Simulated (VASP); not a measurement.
Wanted: the native input for a VASP 6.6.1 run.

```
Task                   : single point
Functional             : PBE
Dispersion             : D3(BJ)
Potentials or basis    : VASP PAW PBE potentials, release 64 (Ti_sv, O)
Cutoff                 : 600 eV
k mesh                 : 10 × 10 × 10
Occupations            : gaussian, width 0.02 eV
Spin                   : no spin polarisation
Dipole correction      : no
Further INCAR settings : ALGO = Normal; EDIFF = 1e-06; NBANDS = 33
```

The structure of TiO2 lies in POSCAR:

```
TiO2
1.0
   -1.8748471730      1.8748471730      4.4429738074
    1.8748471730     -1.8748471730      4.4429738074
    1.8748471730      1.8748471730     -4.4429738074
Ti O
2 4
Direct
    0.0000000000      0.0000000000      0.0000000000
    0.7500000000      0.2500000000      0.5000000000
    0.2184169806      0.2184169806      0.0000000000
    0.9684169806      0.4684169806      0.5000000000
    0.5315830194      0.0315830194      0.5000000000
    0.7815830194      0.7815830194      0.0000000000
```

These files were run (other wordings do the same):

INCAR

```
SYSTEM = TiO2
PREC = Accurate
ENCUT = 600
EDIFF = 1E-6
ISMEAR = 0
SIGMA = 0.02
LREAL = .FALSE.
LASPH = .TRUE.
NELM = 120
ALGO = Normal
ISIF = 2
LWAVE = .FALSE.
LCHARG = .FALSE.
GGA = PE
IVDW = 12
NBANDS = 33
GGA_COMPAT = .FALSE.
```

KPOINTS

```
regular mesh
0
G
  10 10 10
  0 0 0
```

Potentials or basis: VASP PAW PBE potentials, release 64 (Ti_sv, O).

Launch:

```sh
$ cat potpaw_PBE.64/Ti_sv/POTCAR potpaw_PBE.64/O/POTCAR > POTCAR
$ mpirun -np 1 vasp_std > vasp.out
```

It gave:

| Item | Value |
| --- | --- |
| Pressure | 18.6 GPa |
| Largest force | 0.032 eV/Å |
| Band gap on the k mesh | 1.90 eV (least direct gap 2.47 eV) |
| Dispersion energy per atom | -0.248 eV |

Caveat: the cell stands under pressure.

Run time: 14 min on 1 thread of Oxide Virtual Turin-like Processor (shared host), peak memory 0.36 GiB.
